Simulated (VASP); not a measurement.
# HfBBr4 (P4/mmm) in VASP: further runs

HfBBr4 is run at these levels: PBE; tasks: single point.

Program: VASP 6.6.1. These are calculated values, not measurements. Logs are shortened: lines on timing, memory, paths and dates and some standing lists are left out, and cuts for length are marked.

## (1) The cell of the first run

The structure is tetragonal, space group P4/mmm (No. 123). The conventional cell has a = 4.702 Å, b = 4.702 Å, c = 6.850 Å, α = 90.00°, β = 90.00°, γ = 90.00°. Within 3.8 Å of Hf (site symmetry 4/mmm) lie 8 Br at 2.86 Å. B (site symmetry 4/mmm) has 8 Br at 2.96 Å within 3.9 Å. Within 3.8 Å of Br (site symmetry 2mm) lie 2 Hf at 2.86 Å and 2 B at 2.96 Å and 6 Br at 3.24 to 3.61 Å. Within 3.8 Å of Br (site symmetry 2mm) lie 2 Hf at 2.86 Å and 2 B at 2.96 Å and 6 Br at 3.24 to 3.61 Å.

## (2) Single point, PBE

File INCAR:

```
SYSTEM = HfBBr4
PREC = Accurate
ENCUT = 500
EDIFF = 1E-6
ISMEAR = 0
SIGMA = 0.2
LREAL = .False.
LASPH = .True.
NELM = 120
ALGO = Normal
ISIF = 2
LWAVE = .False.
LCHARG = .False.
GGA = PE
NBANDS = 53
GGA_COMPAT = .False.
```

File KPOINTS:

```
Automatic mesh
0
Gamma
  6 4 4
  0 0 0
```

File POSCAR:

```
HfBBr4
1.0
   -4.7015236646      0.0000000000      0.0000000000
    0.0000000000      0.0000000000     -6.8495311080
    0.0000000000     -9.4030473293      0.0000000000
Hf B Br
2 2 8
Direct
    1.0000000000      1.0000000000      0.5000000000
    1.0000000000      1.0000000000      0.0000000000
    0.5000000000      0.5000000000      0.7500000000
    0.5000000000      0.5000000000      0.2500000000
    0.5000000000      0.7632302051      1.0000000000
    0.5000000000      0.7632302051      0.5000000000
    1.0000000000      0.2367697949      0.7500000000
    1.0000000000      0.2367697949      0.2500000000
    0.5000000000      0.2367697949      1.0000000000
    0.5000000000      0.2367697949      0.5000000000
    1.0000000000      0.7632302051      0.7500000000
    1.0000000000      0.7632302051      0.2500000000
```

Potentials or basis: VASP PAW PBE potentials, release 64 (Hf_pv, B, Br).

The run is started by

```sh
$ cat potpaw_PBE.64/Hf_pv/POTCAR potpaw_PBE.64/B/POTCAR potpaw_PBE.64/Br/POTCAR > POTCAR
$ mpirun -np 1 vasp_std > vasp.out
```

OUTCAR:

```text
SYSTEM = HfBBr4
   PREC = Accurate
   ENCUT = 500
   EDIFF = 1E-6
   ISMEAR = 0
   LREAL = .False.
   LASPH = .True.
   NELM = 120
   ISIF = 2
   GGA = PE

 ion  position               nearest neighbor table
   1  0.000  0.000  0.500-   6 2.86  10 2.86   6 2.86  10 2.86  11 2.86  12 2.86   8 2.86   7 2.86

   2  0.000  0.000  0.000-   5 2.86   9 2.86   5 2.86   9 2.86  11 2.86  12 2.86   8 2.86   7 2.86

   3  0.500  0.500  0.750-
   4  0.500  0.500  0.250-
   5  0.500  0.763  0.000-   2 2.86   2 2.86
   6  0.500  0.763  0.500-   1 2.86   1 2.86
   7  0.000  0.237  0.750-   1 2.86   2 2.86
   8  0.000  0.237  0.250-   1 2.86   2 2.86
   9  0.500  0.237  0.000-   2 2.86   2 2.86
  10  0.500  0.237  0.500-   1 2.86   1 2.86
  11  0.000  0.763  0.750-   1 2.86   2 2.86
  12  0.000  0.763  0.250-   1 2.86   2 2.86

  LATTYP: Found a simple orthorhombic cell.
 ALAT       =     4.7015236646
 B/A-ratio  =     1.4568747488
 C/A-ratio  =     2.0000000000

  Lattice vectors:

 A1 = (  -4.7015236646,   0.0000000000,   0.0000000000)
 A2 = (   0.0000000000,   0.0000000000,  -6.8495311080)
 A3 = (   0.0000000000,  -9.4030473293,   0.0000000000)

Analysis of symmetry for initial positions (statically):
=====================================================================
 Subroutine PRICEL returns following result:

  LATTYP: Found a simple tetragonal cell.
 ALAT       =     4.7015236646
 C/A-ratio  =     1.4568747488

  Lattice vectors:

 A1 = (   4.7015236646,   0.0000000000,   0.0000000000)
 A2 = (   0.0000000000,  -4.7015236646,   0.0000000000)
 A3 = (   0.0000000000,   0.0000000000,  -6.8495311080)

   2 primitive cells build up your supercell.

 Routine SETGRP: Setting up the symmetry group for a
 simple orthorhombic supercell.

 Subroutine GETGRP returns: Found  8 space group operations
 (whereof  8 operations were pure point group operations)
 out of a pool of  8 trial point group operations.

The static configuration has the point symmetry D_2h.

Analysis of symmetry for dynamics (positions and initial velocities):
[... 131 lines left out ...]
   LREAL  =      F    real-space projection
   EDIFFG = 0.1E-04   stopping-criterion for IOM
   NSW    =      0    number of steps for IOM
   IBRION =     -1    ionic relax: 0-MD 1-quasi-New 2-CG
   NFREE  =      0    steps in history (QN), initial steepest desc. (CG)
   ISIF   =      2    stress and relaxation
   ISYM   =      2    0-nonsym 1-usesym 2-fastsym
   POTIM  = 0.5000    time-step for ionic-motion
   TEBEG  =    0.0;   TEEND  =   0.0 temperature during run
   PSTRESS=    0.0 pullay stress
   NELECT =      82.0000    total number of electrons
   NUPDOWN=      -1.0000    fix difference up-down
   EMIN   =  10.00;   EMAX   =-10.00  energy-range for DOS
   EFERMI =   0.00;   METHOD = LEGACY
   ISMEAR =     0;   SIGMA  =   0.20  broadening in eV -4-tet -1-fermi 0-gaus
   EFERMI_NEDOS =   21; number of points for ismear=-14 and -15
   IALGO  =     38    algorithm
   IMIX   =      4    mixing-type and parameters
     AMIX     =   0.40;   BMIX     =  1.00
     AMIX_MAG =   1.60;   BMIX_MAG =  1.00
  volume/ion in A,a.u.               =      25.23       170.29
  Fermi-wavevector in a.u.,A,eV,Ry     =   1.059148  2.001500 15.262948  1.121795
  Thomas-Fermi vector in A             =   2.194483
   LORBIT       =      0    0 simple, 1 ext, 2 COOP (PROOUT), +10 PAW based schemes
   GGA     = PE    functional components
   LHFCALC =     F    Hartree Fock is set to
   AEXX    =    0.0000 exact exchange contribution
   IVDW    =     0    specifies the selected vdW correction
   LEPSILON=     F    determine dielectric tensor
   LRPA    =     F    only Hartree local field effects (RPA)
 non-spin polarized calculation
 Gauss-broadening in eV      SIGMA  =   0.20
  energy-cutoff  :      500.00
  volume of cell :      302.81
 maximum number of plane-waves:      7731
 NGX is ok and might be reduce to    36

 number of electron      81.9999998 magnetization

 Free energy of the ion-electron system (eV)
  ---------------------------------------------------
  ext. energy  EPLUGINS =         0.00000000
  ---------------------------------------------------
  free energy    TOTEN  =       -46.35023575 eV

  energy without entropy =      -46.14960682  energy(sigma->0) =      -46.24992128

 E-fermi :   3.7674     XC(G=0):  -9.0756

 val. band max:        3.7665986926   @ k =   0.0000   0.2500   0.0000
 cond. band min:       3.7703725493   @ k =   0.0000   0.5000   0.0000
 fundamental gap:      0.0037738568
 Fermi energy:         3.7674135926

 k-point     1 :       0.0000    0.0000    0.0000
  band No.  band energies     occupation
      1     -29.2080      2.00000
      2     -29.1982      2.00000
      3     -29.1973      2.00000
      4     -29.1970      2.00000
      5     -29.1408      2.00000
      6     -29.1388      2.00000
[... 1333 lines left out ...]
     52       5.8431      0.00000
     53       6.0186      0.00000

 [... further k-points ...]

------------------------ aborting loop because EDIFF is reached ----------------------------------------

  FORCE on cell =-STRESS in cart. coord.  units (eV):
  Direction    XX          YY          ZZ          XY          YZ          ZX
  --------------------------------------------------------------------------------------
  -------------------------------------------------------------------------------------
  Total       -0.3393405     -0.3561218     -0.4263771      0.0000000      0.0000000      0.0000000
  in kB       -1.7954703     -1.8842609     -2.2559858      0.0000000      0.0000000      0.0000000
  external PRESSURE =      -1.9785723 kB  Pullay stress =       0.0000000 kB

 VOLUME and BASIS-vectors are now :
 -----------------------------------------------------------------------------
  energy-cutoff  :      500.00
  volume of cell :      302.81
      direct lattice vectors                 reciprocal lattice vectors
    -4.701523665  0.000000000  0.000000000    -0.212697004  0.000000000  0.000000000
     0.000000000  0.000000000 -6.849531108     0.000000000  0.000000000 -0.145995395
     0.000000000 -9.403047329  0.000000000     0.000000000 -0.106348502  0.000000000

 POSITION                                       TOTAL-FORCE (eV/Angst)
 -----------------------------------------------------------------------------------
      0.00000     -4.70152      0.00000        -0.000000     -0.000000     -0.000000
      0.00000      0.00000      0.00000        -0.000000     -0.000000     -0.000000
     -2.35076     -7.05229     -3.42477        -0.000000     -0.000000     -0.000000
     -2.35076     -2.35076     -3.42477        -0.000000     -0.000000     -0.000000
     -2.35076      0.00000     -5.22777         0.000000     -0.000000     -0.035301
     -2.35076     -4.70152     -5.22777         0.000000     -0.000000     -0.035301
      0.00000     -7.05229     -1.62176        -0.000000     -0.000000      0.036270
      0.00000     -2.35076     -1.62176        -0.000000     -0.000000      0.036270
     -2.35076      0.00000     -1.62176         0.000000     -0.000000      0.035301
     -2.35076     -4.70152     -1.62176         0.000000      0.000000      0.035301
      0.00000     -7.05229     -5.22777         0.000000      0.000000     -0.036270
      0.00000     -2.35076     -5.22777         0.000000     -0.000000     -0.036270
 -----------------------------------------------------------------------------------
    total drift:                               -0.000000      0.000000     -0.000000

  FREE ENERGIE OF THE ION-ELECTRON SYSTEM (eV)
  ---------------------------------------------------
  free  energy   TOTEN  =       -46.3502357465 eV

  energy  without entropy=      -46.1496068201  energy(sigma->0) =      -46.24992128
```

Run time: 24 min. Hardware: 1 thread of Intel Xeon 8259CL, shared host; peak memory 0.64 GiB.

What came out:

| Property | Result |
| --- | --- |
| Free energy | -46.3502 eV |
| Pressure | -0.2 GPa |
| Largest force | 0.036 eV/Å |
| Band gap on the k mesh | zero (bands 41 and 42 overlap by 0.35 eV) |

Forces on the atoms (eV/Å):
```
Hf   0.000  0.000  0.000
Hf   0.000  0.000  0.000
B    0.000  0.000  0.000
B    0.000  0.000  0.000
Br   0.000  0.000 -0.035
Br   0.000  0.000 -0.035
Br   0.000  0.000  0.036
Br   0.000  0.000  0.036
Br   0.000  0.000  0.035
Br   0.000  0.000  0.035
Br   0.000  0.000 -0.036
Br   0.000  0.000 -0.036
```

Caveat: spin-orbit coupling is left out, which moves the levels of the heavy elements.

## (3) Single point, PBE

File INCAR:

```
SYSTEM = HfBBr4
  ALGO = Normal
  EDIFF = 1E-6
  ENCUT = 520
  GGA = PE
  ISIF = 2
  ISMEAR = 0
  LASPH = .True.
  LCHARG = .False.
  LREAL = .False.
  LWAVE = .False.
  NBANDS = 30
  NELM = 80
  PREC = Accurate
  SIGMA = 0.1
```

File KPOINTS:

```
k-points
0
Gamma
  8 8 6
  0 0 0
```

File POSCAR:

```
HfBBr4
1.0
    4.7015236646      0.0000000000      0.0000000000
    0.0000000000      4.7015236646      0.0000000000
    0.0000000000      0.0000000000      6.8495311080
Hf B Br
1 1 4
Direct
    0.0000000000      0.0000000000      0.0000000000
    0.5000000000      0.5000000000      0.5000000000
    0.5000000000      0.0000000000      0.2367697949
    0.0000000000      0.5000000000      0.7632302051
    0.5000000000      0.0000000000      0.7632302051
    0.0000000000      0.5000000000      0.2367697949
```

Potentials or basis: VASP PAW PBE potentials, release 64 (Hf_pv, B, Br).

The run is started by

```sh
$ cat potpaw_PBE.64/Hf_pv/POTCAR potpaw_PBE.64/B/POTCAR potpaw_PBE.64/Br/POTCAR > POTCAR
$ mpirun -np 1 vasp_std > vasp.out
```

Run time: 2.4 min. Hardware: 1 thread of Intel Xeon Platinum 8488C (Sapphire Rapids), shared host; peak memory 0.4 GiB.

The run converged. Its results:

| Quantity | Value |
| --- | --- |
| Free energy | -23.1266 eV |
| Pressure | -0.2 GPa |
| Largest force | 0.030 eV/Å |
| Band gap on the k mesh | zero (an odd number of electrons rules out a gap without spin polarisation) |

Forces in eV/Å, atoms in the order of the input:
```
Hf   0.000  0.000  0.000
B    0.000  0.000  0.000
Br   0.000  0.000 -0.030
Br   0.000  0.000  0.030
Br   0.000  0.000  0.030
Br   0.000  0.000 -0.030
```

Levels at points of the mesh, in eV from the Fermi level:
| k point | band 17 | band 18 | band 19 | band 20 | band 21 | band 22 | band 23 | band 24 | band 25 | band 26 |
| --- | --- | --- | --- | --- | --- | --- | --- | --- | --- | --- |
| (0.00, 0.00, 0.00) | -2.98 | -2.63 | -2.63 | -2.13 | -0.41 | -0.03 | 0.57 | 0.71 | 0.71 | 2.31 |
| (0.50, 0.00, 0.00) | -3.70 | -3.21 | -2.61 | -2.56 | -0.10 | -0.07 | 0.39 | 1.46 | 1.88 | 2.02 |
| (0.50, 0.50, 0.00) | -3.07 | -2.31 | -2.05 | -1.64 | -0.15 | 0.97 | 0.97 | 1.15 | 1.48 | 1.48 |
| (0.00, 0.00, 0.50) | -3.09 | -2.69 | -2.69 | -2.64 | -0.61 | -0.03 | 0.51 | 0.92 | 0.92 | 2.79 |
| (0.50, 0.00, 0.50) | -4.29 | -4.23 | -4.16 | -1.86 | 0.05 | 0.78 | 1.22 | 1.42 | 1.51 | 1.65 |
| (0.50, 0.50, 0.50) | -2.98 | -2.40 | -1.92 | -1.79 | -0.29 | 0.03 | 0.77 | 0.77 | 2.07 | 2.07 |

Caveat: spin-orbit coupling is left out, which moves the levels of the heavy elements; an odd number of electrons without spin polarisation forces a metal; a magnetic or distorted state may lie lower.
